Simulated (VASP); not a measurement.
Crystal: In3AgI4.

```xyz
8
Lattice="6.9997 0.0000 0.0000 0.0000 6.9997 0.0000 0.0000 0.0000 6.9997" Properties=species:S:1:pos:R:3 pbc="T T T"
In    3.4999    0.0000    0.0000
In    0.0000    3.4999    0.0000
In    0.0000    0.0000    3.4999
Ag    3.4999    3.4999    3.4999
I     0.0000    3.4999    3.4999
I     3.4999    0.0000    3.4999
I     3.4999    3.4999    0.0000
I     0.0000    0.0000    0.0000
```

The cell was generated, and may not be a known phase.

| Quantity | Value |
| --- | --- |
| Program | VASP 6.6.1 |
| Task | relaxation of cell and atoms |
| Functional | PBE |
| Potentials or basis | VASP PAW PBE potentials, release 64 (In_d, Ag, I) |
| Cutoff | 600 eV |
| k mesh | 4 × 4 × 4 |
| Occupations | gaussian, width 0.1 eV |
| Spin | no spin polarisation |

At the start: pressure -1.0 GPa; volume 42.87 Å³/atom.

Q: How do energy, volume and symmetry change on relaxing?

A: Over 3 steps the energy falls by 9.5 meV/atom and the volume is 40.02 Å³/atom (-6.6 %); space group Pm-3m (No. 221, to 0.1 Å) before and after.

The path:
```
step  energy change (eV)  largest force (eV/Å)  pressure (GPa)  volume (Å³)
   1              0.0000                0.0000           -0.98       342.96
   2             -0.0592                0.0000           -0.48       330.08
   3             -0.0758                0.0000           -0.04       320.19
```

Final structure:
```xyz
8
Lattice="6.8412 0.0000 0.0000 0.0000 6.8412 0.0000 0.0000 0.0000 6.8412" Properties=species:S:1:pos:R:3 pbc="T T T"
In    3.4206    0.0000    0.0000
In    0.0000    3.4206    0.0000
In    0.0000    0.0000    3.4206
Ag    3.4206    3.4206    3.4206
I     0.0000    3.4206    3.4206
I     3.4206    0.0000    3.4206
I     3.4206    3.4206    0.0000
I     0.0000    0.0000    0.0000
```

Run time: the PBE cell relaxation behind this (8 atoms in its input) took 13 min of wall time on one MPI rank of Intel Xeon 6975P-C (Granite Rapids). Launch command: `mpirun -np 1 vasp_std > vasp.out`. The host was shared, so the time is rough.
